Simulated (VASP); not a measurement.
# CoH2Pd (R-3m) in VASP: single point with PBE

Aim: the single point of CoH2Pd with PBE.

Program: VASP 6.6.1. These are calculated values, not measurements. Logs are shortened: lines on timing, memory, paths and dates and some standing lists are left out, and cuts for length are marked.

## Step 1: The cell of the first run

It takes space group R-3m (No. 166, trigonal). The conventional cell has a = 2.801 Å, b = 2.801 Å, c = 17.602 Å, α = 90.00°, β = 90.00°, γ = 120.00°. Within 2.6 Å of Pd (site symmetry -3m) lie 2 H at 1.97 Å. Co (site symmetry -3m) has 6 H at 1.88 Å within 2.5 Å. Within 2.6 Å of H (site symmetry 3m) lie 3 Co at 1.88 Å and 1 Pd at 1.97 Å and 3 H at 2.51 Å.

## Step 2: Single point, PBE

Input file POSCAR:

```
CoH2Pd
1.0
    1.4003530000      2.4254810000      0.0000000000
   -1.4003530000      2.4254810000      0.0000000000
    0.0000000000     -1.6169870000      5.8672090000
Pd Co H
1 1 2
Direct
    0.0000000000      0.0000000000      0.0000000000
    0.5000000000      0.5000000000      0.5000000000
    0.1121500000      0.1121500000      0.3364500000
    0.8878500000      0.8878500000      0.6635500000
```

Input file INCAR.step1:

```
PREC = Accurate ; ENCUT = 510
EDIFF = 1E-6 ; ISMEAR = -1
SIGMA = 0.0176 ; LREAL = F
LASPH = T ; NELM = 120
ALGO = Normal ; ISIF = 2
LWAVE = F ; LCHARG = T
LMAXMIX = 4 ; GGA = PE
NBANDS = 26 ; GGA_COMPAT = F
NEDOS = 2001 ; LORBIT = 11
```

Input file KPOINTS.step1:

```
Automatic mesh
0
Gamma
  10 10 10
```

Input file INCAR.step2:

```
PREC = Accurate ; ENCUT = 510
EDIFF = 1E-6 ; ISMEAR = -5
SIGMA = 0.0176 ; LREAL = F
LASPH = T ; NELM = 120
ALGO = Normal ; ISIF = 2
LWAVE = F ; LCHARG = F
LMAXMIX = 4 ; GGA = PE
LORBIT = 11 ; NEDOS = 2001
ICHARG = 11 ; GGA_COMPAT = F
```

Input file KPOINTS.step2:

```
Automatic mesh
0
Gamma
  15 15 15
```

Potentials or basis: VASP PAW PBE potentials, release 64 (Pd_sv_GW, Co_sv, H).

Command:

```console
cat potpaw_PBE.64/Pd_sv_GW/POTCAR potpaw_PBE.64/Co_sv/POTCAR potpaw_PBE.64/H/POTCAR > POTCAR
cp INCAR.step1 INCAR
cp KPOINTS.step1 KPOINTS
mpirun -np 1 vasp_std > vasp.out
cp INCAR.step2 INCAR
cp KPOINTS.step2 KPOINTS
mpirun -np 1 vasp_std > vasp.out
```

OUTCAR:

```text
PREC = Accurate
   ENCUT = 510
   EDIFF = 1E-6
   ISMEAR = -5
   LREAL = F
   LASPH = T
   NELM = 120
   ISIF = 2
   GGA = PE
   LORBIT = 11
   ICHARG = 11

 ion  position               nearest neighbor table
   1  0.000  0.000  0.000-
   2  0.500  0.500  0.500-
   3  0.112  0.112  0.336-
   4  0.888  0.888  0.664-

  LATTYP: Found a trigonal (rhomboedric) cell.
 ALAT       =     6.0859504206
 COS(alpha) =     0.8941116386

  Lattice vectors:

 A1 = (   1.4003530000,   0.8084940000,   5.8672090000)
 A2 = (  -1.4003530000,   0.8084940000,   5.8672090000)
 A3 = (   0.0000000000,  -1.6169870000,   5.8672090000)

Analysis of symmetry for initial positions (statically):
=====================================================================
 Subroutine PRICEL returns:
 Original cell was already a primitive cell.

 Routine SETGRP: Setting up the symmetry group for a
 trigonal (rhombohedral) supercell.

 Subroutine GETGRP returns: Found 12 space group operations
 (whereof 12 operations were pure point group operations)
 out of a pool of 12 trial point group operations.

The static configuration has the point symmetry D_3d.

Analysis of symmetry for dynamics (positions and initial velocities):
=====================================================================
 Subroutine PRICEL returns:
 Original cell was already a primitive cell.

 Routine SETGRP: Setting up the symmetry group for a
 trigonal (rhombohedral) supercell.

 Subroutine GETGRP returns: Found 12 space group operations
 (whereof 12 operations were pure point group operations)
 out of a pool of 12 trial point group operations.

The dynamic configuration has the point symmetry D_3d.

 Subroutine INISYM returns: Found 12 space group operations
 (whereof 12 operations are pure point group operations),
 and found     1 'primitive' translations

----------------------------------------------------------------------------------------

                                     Primitive cell

  volume of cell :      39.8563

  direct lattice vectors                    reciprocal lattice vectors
     1.400353000  2.425481000  0.000000000     0.357052829  0.206144678  0.056812918
    -1.400353000  2.425481000  0.000000000    -0.357052829  0.206144678  0.056812918
     0.000000000 -1.616987000  5.867209000     0.000000000  0.000000000  0.170438790

  length of vectors
     2.800704662  2.800704662  6.085950083     0.416185125  0.416185125  0.170438790

  position of ions in fractional coordinates (direct lattice)
     0.000000000  0.000000000  0.000000000
     0.500000000  0.500000000  0.500000000
     0.112150000  0.112150000  0.336450000
     0.887850000  0.887850000  0.663550000

  ion indices of the primitive-cell ions
   primitive index   ion index
                 1           1
                 2           2
                 3           3
                 4           4

----------------------------------------------------------------------------------------

 KPOINTS: Automatic mesh

Automatic generation of k-mesh.
 Grid dimensions read from file:
 generate k-points for:   15   15   15

 Generating k-lattice:

  Cartesian coordinates                     Fractional coordinates (reciprocal lattice)
     0.023803522  0.013742979  0.003787528     0.066666667 -0.000000000  0.000000000
    -0.023803522  0.013742979  0.003787528    -0.000000000  0.066666667  0.000000000
     0.000000000  0.000000000  0.011362586     0.000000000  0.000000000  0.066666667

  Length of vectors
     0.027745675  0.027745675  0.011362586

  Shift w.r.t. Gamma in fractional coordinates (k-lattice)
     0.000000000  0.000000000  0.000000000

 TETIRR: Found   1695 inequivalent tetrahedra from    20250

 Subroutine IBZKPT returns following result:
 ===========================================

 Found    344 irreducible k-points:

 Following reciprocal coordinates:
            Coordinates               Weight
  0.000000  0.000000  0.000000      1.000000
  0.066667 -0.000000 -0.000000      6.000000
  0.133333  0.000000 -0.000000      6.000000
  0.200000 -0.000000  0.000000      6.000000
  0.266667  0.000000 -0.000000      6.000000
  0.333333  0.000000 -0.000000      6.000000
[... 16 lines left out ...]
  0.133333  0.133333 -0.000000      6.000000
  0.200000  0.133333  0.000000     12.000000
 [... further k-points ...]
   k-points           NKPTS =    344   k-points in BZ     NKDIM =    344   number of bands    NBANDS=     22
   number of dos      NEDOS =   2001   number of ions     NIONS =      4
   total plane-waves  NPLWV =  27648
   dimension x,y,z NGX =    24 NGY =   24 NGZ =   48
   dimension x,y,z NGXF=    48 NGYF=   48 NGZF=   96
   ions per type =               1   1   2
   NGX,Y,Z   is equivalent  to a cutoff of  14.25, 14.25, 13.11 a.u.
   NGXF,Y,Z  is equivalent  to a cutoff of  28.49, 28.49, 26.22 a.u.
 SYSTEM =  unknown system
   PREC   = accura    normal or accurate (medium, high low for compatibility)
   ISTART =      0    job   : 0-new  1-cont  2-samecut
   ICHARG =     11    charge: 1-file 2-atom 10-const
   ISPIN  =      1    spin polarized calculation?
   LNONCOLLINEAR =      F non collinear calculations
   LSORBIT =      F    spin-orbit coupling
   LASPH  =      T    aspherical Exc in radial PAW
   ENCUT  =  510.0 eV  37.48 Ry    6.12 a.u.   5.16  5.16 11.21*2*pi/ulx,y,z
   NELM   =    120;   NELMIN=  2; NELMDL=  0     # of ELM steps
   EDIFF  = 0.1E-05   stopping-criterion for ELM
   LREAL  =      F    real-space projection
   EDIFFG = 0.1E-04   stopping-criterion for IOM
   NSW    =      0    number of steps for IOM
   IBRION =     -1    ionic relax: 0-MD 1-quasi-New 2-CG
   NFREE  =      0    steps in history (QN), initial steepest desc. (CG)
   ISIF   =      2    stress and relaxation
   ISYM   =      2    0-nonsym 1-usesym 2-fastsym
   POTIM  = 0.5000    time-step for ionic-motion
   TEBEG  =    0.0;   TEEND  =   0.0 temperature during run
   PSTRESS=    0.0 pullay stress
   NELECT =      37.0000    total number of electrons
   NUPDOWN=      -1.0000    fix difference up-down
   EMIN   =  10.00;   EMAX   =-10.00  energy-range for DOS
   EFERMI =   0.00;   METHOD = LEGACY
   ISMEAR =    -5;   SIGMA  =   0.02  broadening in eV -4-tet -1-fermi 0-gaus
   EFERMI_NEDOS =   21; number of points for ismear=-14 and -15
   IALGO  =     38    algorithm
   IMIX   =      4    mixing-type and parameters
     AMIX     =   0.40;   BMIX     =  1.00
     AMIX_MAG =   1.60;   BMIX_MAG =  1.00
  volume/ion in A,a.u.               =       9.96        67.24
  Fermi-wavevector in a.u.,A,eV,Ry     =   1.597018  3.017926 34.701194  2.550466
  Thomas-Fermi vector in A             =   2.694690
   LORBIT       =     11    0 simple, 1 ext, 2 COOP (PROOUT), +10 PAW based schemes
   GGA     = PE    functional components
   LHFCALC =     F    Hartree Fock is set to
   AEXX    =    0.0000 exact exchange contribution
   IVDW    =     0    specifies the selected vdW correction
   LEPSILON=     F    determine dielectric tensor
   LRPA    =     F    only Hartree local field effects (RPA)
 non-spin polarized calculation
 Fermi weights with tetrahedron method with Bloechl corrections
  energy-cutoff  :      510.00
  volume of cell :       39.86
 maximum number of plane-waves:      1058
 NGX is ok and might be reduce to    24

 number of electron      37.0000039 magnetization

 Free energy of the ion-electron system (eV)
  ---------------------------------------------------
  ext. energy  EPLUGINS =         0.00000000
  ---------------------------------------------------
  free energy    TOTEN  =       -16.59508659 eV

  energy without entropy =      -16.59508659  energy(sigma->0) =      -16.59508659

 E-fermi :   5.5224     XC(G=0): -11.6788

 val. band max:        5.5372064418   @ k =   0.4667   0.0667   0.0667
 cond. band min:       5.5130965189   @ k =  -0.3333  -0.4000   0.1333
 fundamental gap:     -0.0241099229
 Fermi energy:         5.5223500232

 k-point     1 :       0.0000    0.0000    0.0000
  band No.  band energies     occupation
      1     -88.7757      2.00000
      2     -78.1610      2.00000
      3     -52.1807      2.00000
      4     -52.1807      2.00000
      5     -51.7429      2.00000
      6     -43.8576      2.00000
[... 14 lines left out ...]
     21       6.7631      0.00000
     22      13.4974      0.00000

 k-point     2 :       0.0667   -0.0000   -0.0000
  band No.  band energies     occupation
      1     -88.7753      2.00000
      2     -78.1598      2.00000
      3     -52.1833      2.00000
      4     -52.1810      2.00000
      5     -51.7421      2.00000
      6     -43.8558      2.00000
[... 14 lines left out ...]
     21       6.7831      0.00000
     22      13.6638      0.00000

 k-point     3 :       0.1333    0.0000   -0.0000
  band No.  band energies     occupation
      1     -88.7744      2.00000
      2     -78.1563      2.00000
      3     -52.1918      2.00000
      4     -52.1830      2.00000
      5     -51.7412      2.00000
      6     -43.8522      2.00000
[... 14 lines left out ...]
     21       6.8581      0.00000
     22      14.0671      0.00000
[... 476 lines left out ...]
 k-point    23 :       0.1333    0.1333   -0.0000
  band No.  band energies     occupation
      1     -88.7744      2.00000
      2     -78.1563      2.00000
      3     -52.1917      2.00000
      4     -52.1831      2.00000
      5     -51.7413      2.00000
      6     -43.8523      2.00000
[... 14 lines left out ...]
     21       6.9600      0.00000
     22      13.9728      0.00000

 k-point    24 :       0.2000    0.1333    0.0000
  band No.  band energies     occupation
      1     -88.7736      2.00000
      2     -78.1531      2.00000
      3     -52.1999      2.00000
      4     -52.1857      2.00000
      5     -51.7403      2.00000
      6     -43.8488      2.00000
[... 14 lines left out ...]
     21       7.1519      0.00000
     22      14.1941      0.00000

 [... further k-points ...]

------------------------ aborting loop because EDIFF is reached ----------------------------------------

  FORCE on cell =-STRESS in cart. coord.  units (eV):
  Direction    XX          YY          ZZ          XY          YZ          ZX
  --------------------------------------------------------------------------------------
  -------------------------------------------------------------------------------------
  Total       -5.3073163     -5.3073096     -6.8174795      0.0000000     -0.0000004      0.0000000
  in kB     -213.3480103   -213.3477386   -274.0548332      0.0000000     -0.0000156      0.0000000
  external PRESSURE =    -233.5835274 kB  Pullay stress =       0.0000000 kB

 VOLUME and BASIS-vectors are now :
 -----------------------------------------------------------------------------
  energy-cutoff  :      510.00
  volume of cell :       39.86
      direct lattice vectors                 reciprocal lattice vectors
     1.400353000  2.425481000  0.000000000     0.357052829  0.206144678  0.056812918
    -1.400353000  2.425481000  0.000000000    -0.357052829  0.206144678  0.056812918
     0.000000000 -1.616987000  5.867209000     0.000000000  0.000000000  0.170438790

 POSITION                                       TOTAL-FORCE (eV/Angst)
 -----------------------------------------------------------------------------------
      0.00000      0.00000      0.00000        -0.000000      0.000000      0.000000
      0.00000      1.61699      2.93360         0.000000      0.000000      0.000000
      0.00000      0.00000      1.97402         0.000000      0.000000      0.283889
      0.00000      3.23397      3.89319         0.000000     -0.000000     -0.283889
 -----------------------------------------------------------------------------------
    total drift:                               -0.000000      0.000000      0.000000

  FREE ENERGIE OF THE ION-ELECTRON SYSTEM (eV)
  ---------------------------------------------------
  free  energy   TOTEN  =       -16.5950865946 eV

  energy  without entropy=      -16.5950865946  energy(sigma->0) =      -16.59508659

 total charge

# of ion       s       p       d       f       tot
--------------------------------------------------
    1        2.127   6.047   7.484   0.007  15.664
    2        2.149   6.055   6.774   0.000  14.978
    3        0.483   0.019   0.000   0.000   0.502
    4        0.483   0.019   0.000   0.000   0.502
--------------------------------------------------
tot          5.242  12.141  14.257   0.007  31.648
```

Run time: 6 min. Hardware: 1 thread of Intel Xeon Platinum 8488C (Sapphire Rapids), shared host; peak memory 0.48 GiB.

Results:

```yaml
Valence_electrons_inside_the_program's_atomic_spheres: Pd 15.66; Co 14.98; H 0.50
```

Levels at points of the mesh, in eV from the Fermi level:
| k point | band 16 | band 17 | band 18 | band 19 | band 20 | band 21 | band 22 |
| --- | --- | --- | --- | --- | --- | --- | --- |
| (0.00, 0.00, 0.00) | -1.20 | -0.62 | -0.62 | -0.04 | -0.04 | 1.24 | 7.98 |

Caveat: an odd number of electrons without spin polarisation forces a metal; a magnetic or distorted state may lie lower; the run has no spin polarisation.
